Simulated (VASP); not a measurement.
# Hf4N (P6/mmm) in VASP: single point with PBE

Aim: the single point of Hf4N with PBE.

All numbers are computed with VASP 6.6.1; they aren't measurements. Logs are shortened: lines on timing, memory, paths and dates and some standing lists are left out, and cuts for length are marked.

### 1 The cell of the first run

Symmetry: P6/mmm, No. 191, hexagonal system. The conventional cell has a = 5.549 Å, b = 5.549 Å, c = 4.020 Å, α = 90.00°, β = 90.00°, γ = 120.00°. Hf (site symmetry mmm) has 8 Hf at 2.77 to 3.43 Å and 2 N at 2.77 Å within 3.7 Å. Hf (site symmetry 6/mmm) has 2 N at 2.01 Å within 2.7 Å. Within 2.8 Å of N (site symmetry 6/mmm) lie 8 Hf at 2.01 to 2.77 Å.

The cell was generated, and may not be a known phase.

### 2 Single point, PBE

INCAR

```
PREC = Accurate ; ENCUT = 600
EDIFF = 1E-6 ; ISMEAR = 0
SIGMA = 0.2 ; LREAL = False
LASPH = True ; NELM = 120
ALGO = Normal ; ISIF = 2
LWAVE = False ; LCHARG = False
GGA = PE ; NBANDS = 30
GGA_COMPAT = False
```

KPOINTS

```
regular mesh
0
Gamma
  4 4 4
```

POSCAR

```
Hf4N
1.0
    5.5490013844      0.0000000000      0.0000000000
   -2.7745006922      4.8055761645      0.0000000000
    0.0000000000      0.0000000000      4.0203012371
Hf N
4 1
Direct
    0.5000000000      0.0000000000      0.0000000000
    0.0000000000      0.5000000000      0.0000000000
    0.5000000000      0.5000000000      0.0000000000
    0.0000000000      0.0000000000      0.5000000000
    0.0000000000      0.0000000000      0.0000000000
```

Potentials or basis: VASP PAW PBE potentials, release 64 (Hf_pv, N).

On the command line:

```bash
$ cat potpaw_PBE.64/Hf_pv/POTCAR potpaw_PBE.64/N/POTCAR > POTCAR
$ mpirun -np 1 vasp_std > vasp.out
```

OUTCAR:

```text
PREC = Accurate
   ENCUT = 600
   EDIFF = 1E-6
   ISMEAR = 0
   LREAL = False
   LASPH = True
   NELM = 120
   ISIF = 2
   GGA = PE

 ion  position               nearest neighbor table
   1  0.500  0.000  0.000-   2 2.77   3 2.77   3 2.77   2 2.77   5 2.77   5 2.77   4 3.43   4 3.43
                             4 3.43   4 3.43
   2  0.000  0.500  0.000-   1 2.77   5 2.77   5 2.77   1 2.77   3 2.77   3 2.77   4 3.43   4 3.43
                             4 3.43   4 3.43
   3  0.500  0.500  0.000-   1 2.77   5 2.77   1 2.77   5 2.77   2 2.77   2 2.77   4 3.43   4 3.43
                             4 3.43   4 3.43
   4  0.000  0.000  0.500-   5 2.01   5 2.01   2 3.43   2 3.43   3 3.43   3 3.43   2 3.43   2 3.43
                             3 3.43   3 3.43   1 3.43   1 3.43   1 3.43   1 3.43
   5  0.000  0.000  0.000-   4 2.01   4 2.01   2 2.77   3 2.77   2 2.77   3 2.77   1 2.77   1 2.77

  LATTYP: Found a hexagonal cell.
 ALAT       =     5.5490013844
 C/A-ratio  =     0.7245089627

  Lattice vectors:

 A1 = (   5.5490013844,   0.0000000000,   0.0000000000)
 A2 = (  -2.7745006922,   4.8055761645,   0.0000000000)
 A3 = (   0.0000000000,   0.0000000000,   4.0203012371)

Analysis of symmetry for initial positions (statically):
=====================================================================
 Subroutine PRICEL returns:
 Original cell was already a primitive cell.

 Routine SETGRP: Setting up the symmetry group for a
 hexagonal supercell.

 Subroutine GETGRP returns: Found 24 space group operations
 (whereof 24 operations were pure point group operations)
 out of a pool of 24 trial point group operations.

The static configuration has the point symmetry D_6h.

Analysis of symmetry for dynamics (positions and initial velocities):
=====================================================================
 Subroutine PRICEL returns:
 Original cell was already a primitive cell.

 Routine SETGRP: Setting up the symmetry group for a
 hexagonal supercell.

 Subroutine GETGRP returns: Found 24 space group operations
 (whereof 24 operations were pure point group operations)
 out of a pool of 24 trial point group operations.

The dynamic configuration has the point symmetry D_6h.

 Subroutine INISYM returns: Found 24 space group operations
 (whereof 24 operations are pure point group operations),
 and found     1 'primitive' translations

----------------------------------------------------------------------------------------

                                     Primitive cell

  volume of cell :     107.2060

  direct lattice vectors                    reciprocal lattice vectors
     5.549001384  0.000000000  0.000000000     0.180212606  0.104045797  0.000000000
    -2.774500692  4.805576164  0.000000000     0.000000000  0.208091593  0.000000000
     0.000000000  0.000000000  4.020301237     0.000000000  0.000000000  0.248737580

  length of vectors
     5.549001384  5.549001384  4.020301237     0.208091593  0.208091593  0.248737580

  position of ions in fractional coordinates (direct lattice)
     0.500000000  0.000000000  0.000000000
     0.000000000  0.500000000  0.000000000
     0.500000000  0.500000000  0.000000000
     0.000000000  0.000000000  0.500000000
     0.000000000  0.000000000  0.000000000

  ion indices of the primitive-cell ions
   primitive index   ion index
                 1           1
                 2           2
                 3           3
                 4           4
                 5           5

----------------------------------------------------------------------------------------

 KPOINTS: regular mesh

Automatic generation of k-mesh.
 Grid dimensions read from file:
 generate k-points for:    4    4    4

 Generating k-lattice:

  Cartesian coordinates                     Fractional coordinates (reciprocal lattice)
     0.045053151  0.026011449  0.000000000     0.250000000  0.000000000  0.000000000
     0.000000000  0.052022898  0.000000000     0.000000000  0.250000000  0.000000000
     0.000000000  0.000000000  0.062184395     0.000000000  0.000000000  0.250000000

  Length of vectors
     0.052022898  0.052022898  0.062184395

  Shift w.r.t. Gamma in fractional coordinates (k-lattice)
     0.000000000  0.000000000  0.000000000

 Subroutine IBZKPT returns following result:
 ===========================================

 Found     12 irreducible k-points:

 Following reciprocal coordinates:
            Coordinates               Weight
  0.000000  0.000000  0.000000      1.000000
  0.250000 -0.000000  0.000000      6.000000
  0.500000 -0.000000  0.000000      3.000000
  0.250000  0.250000  0.000000      6.000000
  0.000000  0.000000  0.250000      2.000000
  0.250000 -0.000000  0.250000     12.000000
  0.500000 -0.000000  0.250000      6.000000
  0.250000  0.250000  0.250000     12.000000
  0.000000  0.000000  0.500000      1.000000
  0.250000 -0.000000  0.500000      6.000000
  0.500000 -0.000000  0.500000      3.000000
  0.250000  0.250000  0.500000      6.000000
   k-points           NKPTS =     12   k-points in BZ     NKDIM =     12   number of bands    NBANDS=     30
   number of dos      NEDOS =    301   number of ions     NIONS =      5
   total plane-waves  NPLWV =  73728
   dimension x,y,z NGX =    48 NGY =   48 NGZ =   32
   dimension x,y,z NGXF=    96 NGYF=   96 NGZF=   64
   ions per type =               4   1
   NGX,Y,Z   is equivalent  to a cutoff of  14.38, 14.38, 13.23 a.u.
   NGXF,Y,Z  is equivalent  to a cutoff of  28.76, 28.76, 26.47 a.u.
 SYSTEM =  unknown system
   PREC   = accura    normal or accurate (medium, high low for compatibility)
   ISTART =      0    job   : 0-new  1-cont  2-samecut
   ICHARG =      2    charge: 1-file 2-atom 10-const
   ISPIN  =      1    spin polarized calculation?
   LNONCOLLINEAR =      F non collinear calculations
   LSORBIT =      F    spin-orbit coupling
   LASPH  =      T    aspherical Exc in radial PAW
   ENCUT  =  600.0 eV  44.10 Ry    6.64 a.u.  11.08 11.08  8.03*2*pi/ulx,y,z
   NELM   =    120;   NELMIN=  2; NELMDL= -5     # of ELM steps
   EDIFF  = 0.1E-05   stopping-criterion for ELM
   LREAL  =      F    real-space projection
   EDIFFG = 0.1E-04   stopping-criterion for IOM
   NSW    =      0    number of steps for IOM
   IBRION =     -1    ionic relax: 0-MD 1-quasi-New 2-CG
   NFREE  =      0    steps in history (QN), initial steepest desc. (CG)
   ISIF   =      2    stress and relaxation
   ISYM   =      2    0-nonsym 1-usesym 2-fastsym
   POTIM  = 0.5000    time-step for ionic-motion
   TEBEG  =    0.0;   TEEND  =   0.0 temperature during run
   PSTRESS=    0.0 pullay stress
   NELECT =      45.0000    total number of electrons
   NUPDOWN=      -1.0000    fix difference up-down
   EMIN   =  10.00;   EMAX   =-10.00  energy-range for DOS
   EFERMI =   0.00;   METHOD = LEGACY
   ISMEAR =     0;   SIGMA  =   0.20  broadening in eV -4-tet -1-fermi 0-gaus
   EFERMI_NEDOS =   21; number of points for ismear=-14 and -15
   IALGO  =     38    algorithm
   IMIX   =      4    mixing-type and parameters
     AMIX     =   0.40;   BMIX     =  1.00
     AMIX_MAG =   1.60;   BMIX_MAG =  1.00
  volume/ion in A,a.u.               =      21.44       144.69
  Fermi-wavevector in a.u.,A,eV,Ry     =   1.225762  2.316354 20.442640  1.502492
  Thomas-Fermi vector in A             =   2.360788
   LORBIT       =      0    0 simple, 1 ext, 2 COOP (PROOUT), +10 PAW based schemes
   GGA     = PE    functional components
   LHFCALC =     F    Hartree Fock is set to
   AEXX    =    0.0000 exact exchange contribution
   IVDW    =     0    specifies the selected vdW correction
   LEPSILON=     F    determine dielectric tensor
   LRPA    =     F    only Hartree local field effects (RPA)
 non-spin polarized calculation
 Gauss-broadening in eV      SIGMA  =   0.20
  energy-cutoff  :      600.00
  volume of cell :      107.21
 maximum number of plane-waves:      3598
 NGX is ok and might be reduce to    48

 number of electron      45.0000001 magnetization

 Free energy of the ion-electron system (eV)
  ---------------------------------------------------
  ext. energy  EPLUGINS =         0.00000000
  ---------------------------------------------------
  free energy    TOTEN  =       -45.92575143 eV

  energy without entropy =      -45.80991232  energy(sigma->0) =      -45.86783188

 E-fermi :   4.0839     XC(G=0): -10.6984

 val. band max:        4.0338784518   @ k =   0.5000  -0.0000   0.5000
 cond. band min:       4.0877610180   @ k =   0.2500   0.2500   0.2500
 fundamental gap:      0.0538825662
 Fermi energy:         4.0839303424

 k-point     1 :       0.0000    0.0000    0.0000
  band No.  band energies     occupation
      1     -27.5686      2.00000
      2     -27.0348      2.00000
      3     -27.0348      2.00000
      4     -26.6678      2.00000
      5     -26.4769      2.00000
      6     -26.4769      2.00000
[... 22 lines left out ...]
     29       7.5650      0.00000
     30       8.2408      0.00000

 k-point     2 :       0.2500   -0.0000    0.0000
  band No.  band energies     occupation
      1     -27.3981      2.00000
      2     -26.9779      2.00000
      3     -26.9074      2.00000
      4     -26.6286      2.00000
      5     -26.4949      2.00000
      6     -26.4756      2.00000
[... 22 lines left out ...]
     29       6.6549      0.00000
     30       7.3582      0.00000

 k-point     3 :       0.5000   -0.0000    0.0000
  band No.  band energies     occupation
      1     -27.2203      2.00000
      2     -26.6780      2.00000
      3     -26.6659      2.00000
      4     -26.5736      2.00000
      5     -26.5451      2.00000
      6     -26.5180      2.00000
[... 286 lines left out ...]
     29       7.0799      0.00000
     30       7.1063      0.00000

 k-point    12 :       0.2500    0.2500    0.5000
  band No.  band energies     occupation
      1     -27.1335      2.00000
      2     -26.9747      2.00000
      3     -26.6564      2.00000
      4     -26.6354      2.00000
      5     -26.5897      2.00000
      6     -26.5739      2.00000
[... 22 lines left out ...]
     29       7.3065      0.00000
     30       7.4506      0.00000

------------------------ aborting loop because EDIFF is reached ----------------------------------------

  FORCE on cell =-STRESS in cart. coord.  units (eV):
  Direction    XX          YY          ZZ          XY          YZ          ZX
  --------------------------------------------------------------------------------------
  -------------------------------------------------------------------------------------
  Total       -0.2855597     -0.2855597     -0.2332351      0.0000000     -0.0000000      0.0000000
  in kB       -4.2676476     -4.2676476     -3.4856644      0.0000000     -0.0000000      0.0000000
  external PRESSURE =      -4.0069865 kB  Pullay stress =       0.0000000 kB

 VOLUME and BASIS-vectors are now :
 -----------------------------------------------------------------------------
  energy-cutoff  :      600.00
  volume of cell :      107.21
      direct lattice vectors                 reciprocal lattice vectors
     5.549001384  0.000000000  0.000000000     0.180212606  0.104045797  0.000000000
    -2.774500692  4.805576164  0.000000000     0.000000000  0.208091593  0.000000000
     0.000000000  0.000000000  4.020301237     0.000000000  0.000000000  0.248737580

 POSITION                                       TOTAL-FORCE (eV/Angst)
 -----------------------------------------------------------------------------------
      2.77450      0.00000      0.00000        -0.000000      0.000000      0.000000
     -1.38725      2.40279      0.00000        -0.000000      0.000000      0.000000
      1.38725      2.40279      0.00000         0.000000      0.000000      0.000000
      0.00000      0.00000      2.01015        -0.000000      0.000000      0.000000
      0.00000      0.00000      0.00000        -0.000000      0.000000      0.000000
 -----------------------------------------------------------------------------------
    total drift:                               -0.000000      0.000000      0.000000

  FREE ENERGIE OF THE ION-ELECTRON SYSTEM (eV)
  ---------------------------------------------------
  free  energy   TOTEN  =       -45.9257514282 eV

  energy  without entropy=      -45.8099123248  energy(sigma->0) =      -45.86783188
```

Wall time 66 s (1 thread of Intel Xeon 8481C, shared host); peak memory 0.27 GiB.

What came out:

* Free energy: -45.9258 eV
* Pressure: -0.4 GPa
* Band gap on the k mesh: zero (an odd number of electrons rules out a gap without spin polarisation)

Stress tensor (GPa, compression positive):
```
-0.43  0.00  0.00
 0.00 -0.43  0.00
 0.00  0.00 -0.35
```

Caveat: the k points lie up to 0.39 Å⁻¹ apart, too coarse for converged energies and pressures of a metal; spin-orbit coupling is left out, which moves the levels of the heavy elements.

The gap in the log of VASP goes by the Fermi energy; the results here count the filled bands.